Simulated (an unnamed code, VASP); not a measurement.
**One calculation of MgO, two programs**

The input INCAR:

```
SYSTEM = MgO
  PREC = Accurate
  ENCUT = 520
  EDIFF = 1E-7
  ISMEAR = 0
  SIGMA = 0.05
  LREAL = .False.
  LASPH = .True.
  NELM = 100
  ALGO = Normal
  ISIF = 2
  LWAVE = .False.
  LCHARG = .False.
  GGA = PE
  NBANDS = 16
```

The input KPOINTS:

```
regular mesh
0
Gamma
  9 9 6
  0 0 0
```

The input POSCAR:

```
MgO
1.0
    3.3706506669      0.0000000000      0.0000000000
   -1.6853253335      2.9190691049      0.0000000000
    0.0000000000      0.0000000000      5.2070772651
Mg O
2 2
Direct
    0.3422748310      0.6845496620      0.0063188067
    0.6756081643      0.3512163287      0.5063188067
    0.3197497906      0.6394995812      0.3982811933
    0.6530831239      0.3061662478      0.8982811933
```

Input for the unnamed code:

```yaml
crystal:
  lattice:
    - [3.3706506669, 0.0, 0.0]
    - [-1.6853253335, 2.9190691049, 0.0]
    - [0.0, 0.0, 5.2070772651]
  atoms:
    - { symbol: Mg, position: [0.342274831, 0.684549662, 0.0063188067] }
    - { symbol: Mg, position: [0.6756081643, 0.3512163287, 0.5063188067] }
    - { symbol: O, position: [0.3197497906, 0.6394995812, 0.3982811933] }
    - { symbol: O, position: [0.6530831239, 0.3061662478, 0.8982811933] }
basis:
  ecutwfc: 520.0
kpoints:
  mp_grid: { grid: [9, 9, 6] }
hamiltonian:
  xc: pbe
  pseudopotentials: { kind: paw, paw: { folder: soft_1 } }
scf:
  occupations: { method: gaussian, width: 0.05 }
output:
  forces: true
  stress: true
  eigenvalues: true
```

Change from the starting cell: mode 11 frozen in at -0.078 Å, equal normal strain along x, y and z +0.0167.

Alike in both runs: task single point; functional PBE; k mesh 9 × 9 × 6; occupations gaussian, width 0.05 eV; no spin polarisation.

|  | VASP | unnamed code |
| --- | --- | --- |
| version | VASP 6.6.1 | unnamed code |
| potentials or method | VASP PAW PBE potentials, release 64 (Mg, O) | scalar-relativistic, plane waves, PAW |
| plane-wave cutoff (eV) | 520 | 520 |
| valence electrons in the cell | 16 | 32 |

```csv
,VASP,unnamed code,unnamed code less VASP
gap on the k mesh at the Fermi level (eV),3.09,3.11,+0.020
least direct gap on the mesh (eV),3.09,3.11,+0.020
pressure (GPa),-4.4,-4.0,+0.43
"traceless stress, the component that is largest in VASP (GPa)",-2.34,-2.31,+0.026
rms of the force components (eV/Å),0.622,0.616,-0.0062
```

Atom by atom the forces differ by 0.006 eV/Å (rms over components). VASP's potentials hold 16 valence electrons a cell and the unnamed code's 32, so a difference there can come from the potentials and not from the codes.

Time and hardware:

|  | unnamed code | VASP |
| --- | --- | --- |
| wall time | 30 s | not given |
| run on | 1 thread | 1 core |
| processor | Arm Neoverse N1 | Intel Xeon Platinum 8259CL (Skylake/Cascade Lake) |
| launch command | `dft run input.yaml --threads 1 --pin off --max-ram 2048MiB --backend cpu --events-out ev --progress --plain --runs-dir out` | `mpirun -np 1 vasp_std > vasp.out` |

Each run was timed once on a shared host, so it is rough. A time includes anything else that the run computed. The unnamed code was a development build.
